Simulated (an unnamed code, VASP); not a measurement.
**InSe: VASP beside the unnamed code**

```
In Se
1.0
     1.98666    1.14700    8.12982
    -1.98666    1.14700    8.12982
     0.00000   -2.29400    8.12982
In Se
2 2
Direct
  0.99947 0.99947 0.99947
  0.11190 0.11190 0.11190
  0.61415 0.61415 0.61415
  0.83048 0.83048 0.83048
```

Alike in both runs: task electric field gradients; functional LDA; k mesh 12 × 12 × 12; occupations gaussian, width 0.01 eV; no spin polarisation.

|  | VASP | unnamed code |
| --- | --- | --- |
| version | VASP 6.6.1 | unnamed code |
| potentials or method | VASP PAW LDA potentials, release 64 (In_d, Se) | scalar-relativistic, plane waves, PAW |
| plane-wave cutoff (eV) | 520 | 420 |
| valence electrons in the cell | 38 | 58 |

The unnamed code gave:

- gap on the k mesh at the Fermi level (eV): 0.20
- least direct gap on the mesh (eV): 0.20
- pressure (GPa): 0.0
- rms of the force components (eV/Å): 0.000
- size of Vzz on the site where it differs most (V/Å²): 112.2

What did VASP give for the same quantities?

gap on the k mesh at the Fermi level (eV): 0.21; least direct gap on the mesh (eV): 0.21; pressure (GPa): 0.1; rms of the force components (eV/Å): 0.012; size of Vzz on the site where it differs most (V/Å²): 114.5.

LDA's correlation is that of Perdew and Zunger in VASP and of Perdew and Wang (1992) in the unnamed code. Atom by atom the forces differ by 0.012 eV/Å (rms over components). VASP's potentials hold 38 valence electrons a cell and the unnamed code's 58, so a difference there can come from the potentials and not from the codes.

Cost of the runs:

- unnamed code: 23 s of wall time on 1 thread of an Intel Xeon 6975P-C (Granite Rapids), started by `dft run input.yaml --threads 1 --pin off --max-ram 3072MiB --backend cpu --events-out ev --progress --plain --runs-dir out`.

Each time is that of a single run on a shared host, so it is rough. A time includes anything else that the run computed. The unnamed code was a development build.
